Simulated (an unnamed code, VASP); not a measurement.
# Cu in VASP and in the unnamed code

```xyz
2
Lattice="1.4428 -1.4428 -1.3761 1.4428 1.4428 -1.3761 2.8856 0.0000 2.7522" Properties=species:S:1:pos:R:3 pbc="T T T"
Cu    0.0000    0.0000    0.0000
Cu    2.8856    0.0000    0.0000
```

Alike in both runs: task single point; functional r2SCAN; k mesh 20 × 20 × 12; occupations gaussian, width 0.15 eV; no spin polarisation.

|  | VASP | unnamed code |
| --- | --- | --- |
| version | VASP 6.6.1 | unnamed code |
| potentials or method | VASP PAW PBE potentials, release 64 (Cu) | scalar-relativistic, plane waves, PAW |
| plane-wave cutoff (eV) | 520 | 500 |
| valence electrons in the cell | 22 | 38 |

The unnamed code gave:

- gap on the k mesh at the Fermi level (eV): none
- pressure (GPa): 0.3
- traceless stress, the component that is largest in VASP (GPa): 0.07

Task: Which values does VASP return?

Result: gap on the k mesh at the Fermi level (eV): none; pressure (GPa): 1.0; traceless stress, the component that is largest in VASP (GPa): 0.17.

VASP's potentials were made for PBE, not for r2SCAN. A gap of «none» marks a metal or a gap that the smearing closes. VASP's potentials hold 22 valence electrons a cell and the unnamed code's 38, so a difference there can come from the potentials and not from the codes.

Run times:

- unnamed code: 98 s of wall time on 2 threads of an Intel Xeon at 2.5 GHz (Skylake/Cascade Lake), started by `dft run input.yaml --threads 2 --pin off --max-ram 5120MiB --backend cpu --events-out ev --progress --plain --runs-dir out`.

Each run was timed once on a shared host, so it is rough. A time includes anything else that the run computed. The unnamed code was a development build.
